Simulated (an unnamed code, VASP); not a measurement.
**MoS2 in VASP and in the unnamed code**

The input INCAR:

```
SYSTEM = MoS2
PREC     = Accurate       ! precision mode
ENCUT    = 520            ! plane-wave cutoff, eV
EDIFF    = 1E-7           ! SCF threshold, eV
ISMEAR   = -1             ! smearing method
SIGMA    = 0.1            ! smearing width, eV
LREAL    = .FALSE.        ! projectors in reciprocal space
LASPH    = .TRUE.         ! aspherical terms in the spheres
NELM     = 80             ! most SCF steps
ALGO     = Normal         ! electronic algorithm
ISIF     = 2              ! what is computed and relaxed
LWAVE    = .FALSE.        ! write WAVECAR
LCHARG   = .TRUE.         ! write CHGCAR
LELF     = .TRUE.         ! ELF
LVHAR    = .TRUE.       
NBANDS   = 20             ! bands
```

KPOINTS

```
Automatic mesh
0
G
  11 11 11
  0 0 0
```

POSCAR

```
MoS2
1.0
    1.6063642348      0.9274349735      6.1954667149
   -1.6063642348      0.9274349735      6.1954667149
    0.0000000000     -1.8548699470      6.1954667149
Mo S
1 2
Direct
    0.0000000000      0.0000000000      0.0000000000
    0.7500000000      0.7500000000      0.7500000000
    0.2500000000      0.2500000000      0.2500000000
```

Input for the unnamed code:

```yaml
crystal:
  lattice:
    - [1.606364234756891, 0.9274349735035482, 6.195466714882172]
    - [-1.606364234756891, 0.9274349735035482, 6.195466714882172]
    - [0.0, -1.8548699470070964, 6.195466714882172]
  atoms:
    - { symbol: Mo, position: [0.0, 0.0, 0.0] }
    - { symbol: S, position: [0.75, 0.75, 0.75] }
    - { symbol: S, position: [0.25, 0.25, 0.25] }
basis:
  ecutwfc: 450.0
kpoints:
  mp_grid:
    grid: [11, 11, 11]
hamiltonian:
  xc: lda
scf:
  occupations:
    method: fermi_dirac
output:
  stress: true
```

Alike in both runs: task single point; functional LDA; k mesh 11 × 11 × 11; no spin polarisation.

```csv
,VASP,unnamed code
version,VASP 6.6.1,unnamed code
potentials or method,"VASP PAW LDA potentials, release 64 (Mo_sv, S), cutoff 520 eV","plane waves, PAW"
occupations,"fermi-dirac, width 0.1 eV",fermi-dirac
valence electrons in the cell,26,26
```

|  | VASP | unnamed code | unnamed code less VASP |
| --- | --- | --- | --- |
| pressure (GPa) | -5.2 | -5.3 | -0.13 |
| traceless stress, the component that is largest in VASP (GPa) | 2.33 | 2.31 | -0.019 |

LDA's correlation is that of Perdew and Zunger in VASP and of Perdew and Wang (1992) in the unnamed code.
